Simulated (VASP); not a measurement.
Input of a VASP 6.6.1 run:

POSCAR

```
CdTe
1.0
    0.0000000000      3.2342920700      3.2342920700
    3.2342920700      0.0000000000      3.2342920700
    3.2342920700      3.2342920700      0.0000000000
Cd Te
1 1
Direct
    0.0000000000      0.0000000000      0.0000000000
    0.2500000000      0.2500000000      0.2500000000
```

Contents of INCAR.step1:

```
SYSTEM = CdTe
PREC = Accurate
ENCUT = 520
ISMEAR = -1
SIGMA = 0.02
LREAL = .FALSE.
LASPH = .TRUE.
NELM = 80
GGA = PE
ALGO = Normal
EDIFF = 1E-4
LWAVE = .TRUE.
LCHARG = .FALSE.
```

The input INCAR.step2:

```
SYSTEM = CdTe
PREC = Accurate
ENCUT = 520
EDIFF = 1E-7
ISMEAR = -1
SIGMA = 0.02
LREAL = .FALSE.
LASPH = .TRUE.
NELM = 80
ALGO = Normal
ISIF = 2
LWAVE = .FALSE.
LCHARG = .FALSE.
METAGGA = R2SCAN
LMIXTAU = .TRUE.
IBRION = 2
NSW = 50
EDIFFG = -0.01
ISTART = 1
```

KPOINTS

```
Automatic mesh
0
G
  8 8 8
  0 0 0
```

Potentials or basis: VASP PAW PBE potentials, release 64 (Cd, Te).

Run with:

```console
$ cat potpaw_PBE.64/Cd/POTCAR potpaw_PBE.64/Te/POTCAR > POTCAR
$ cp INCAR.step1 INCAR
$ mpirun -np 1 vasp_std > vasp.out
$ cp INCAR.step2 INCAR
$ mpirun -np 1 vasp_std > vasp.out
```

**Question.** Estimate the band gap on the k mesh.

**Answer.** 1.29 eV.

Final structure:
```
Cd Te
1.0
     0.00000    3.23429    3.23429
     3.23429    0.00000    3.23429
     3.23429    3.23429    0.00000
Cd Te
1 1
Cartesian
  0.0000 0.0000 0.0000
  1.6171 1.6171 1.6171
```

Caveat: the relaxation stopped at its first step, so nothing moved; spin-orbit coupling is left out, which moves the levels of the heavy elements. r2SCAN opens gaps a little over a GGA but as a rule still falls short of measured ones.

Cost: the r2SCAN relaxation behind this (2 atoms in its input) took 67 s on one MPI rank of Intel Xeon Platinum 8488C (Sapphire Rapids). The host was shared, so the time is rough.
